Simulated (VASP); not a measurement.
A run of VASP 6.6.1:

File INCAR:

```
  AGGAC = 1.0
  AGGAX = 1.0
  ALDAC = 0.0
  ALDAX = 1.0
  ALGO = Normal
  EDIFF = 1E-6
  ENCUT = 400
  GGA = B5
  GGA_COMPAT = F
  ISIF = 2
  ISMEAR = 1
  LASPH = T
  LCHARG = T
  LELF = T
  LREAL = F
  LVHAR = T
  LWAVE = F
  NBANDS = 82
  NELM = 120
  PREC = Accurate
  SIGMA = 0.0235
```

The input KPOINTS:

```
Automatic mesh
0
Gamma
  5 3 2
  0.5 0.5 0
```

POSCAR

```
Hg2Bi4SeS8
1.0
   -0.0063300000      4.1491980000      0.0577310000
    7.2158230000     -2.0856450000     -0.1673570000
   -0.2295480000      1.9001110000    -12.6725550000
Hg Bi S Se
2 4 8 1
Direct
    0.9610400000      0.0148130000      0.0109060000
    0.0120830000      0.5305540000      0.5037120000
    0.2162470000      0.1018590000      0.6469760000
    0.8496690000      0.9311220000      0.3533880000
    0.2956980000      0.5292310000      0.8638440000
    0.6893740000      0.4495180000      0.1611940000
    0.6950510000      0.3423970000      0.9165380000
    0.3004950000      0.6796220000      0.0525350000
    0.9660530000      0.8301480000      0.8436300000
    0.9884880000      0.1497910000      0.1667430000
    0.6573950000      0.8355750000      0.5721740000
    0.3155580000      0.1614020000      0.4423540000
    0.8603190000      0.3241130000      0.6741060000
    0.1544280000      0.6314370000      0.3123450000
    0.9005380000      0.6432010000      0.6884970000
```

Potentials or basis: VASP PAW PBE potentials, release 64 (Hg, Bi_d, S, Se).

The run is started by

```sh
$ cat potpaw_PBE.64/Hg/POTCAR potpaw_PBE.64/Bi_d/POTCAR potpaw_PBE.64/S/POTCAR potpaw_PBE.64/Se/POTCAR > POTCAR
$ mpirun -np 1 vasp_std > vasp.out
```

Hardware: 1 thread of AMD EPYC 9R45 96-Core Processor (Zen 5), on a shared host.

Problem. Estimate the wall time of this run.

Solution. Wall time 3.6 min on 1 thread of AMD EPYC 9R45 96-Core Processor (Zen 5) (shared host), peak memory 0.46 GiB. Counts: scf iterations 14, k points 16.
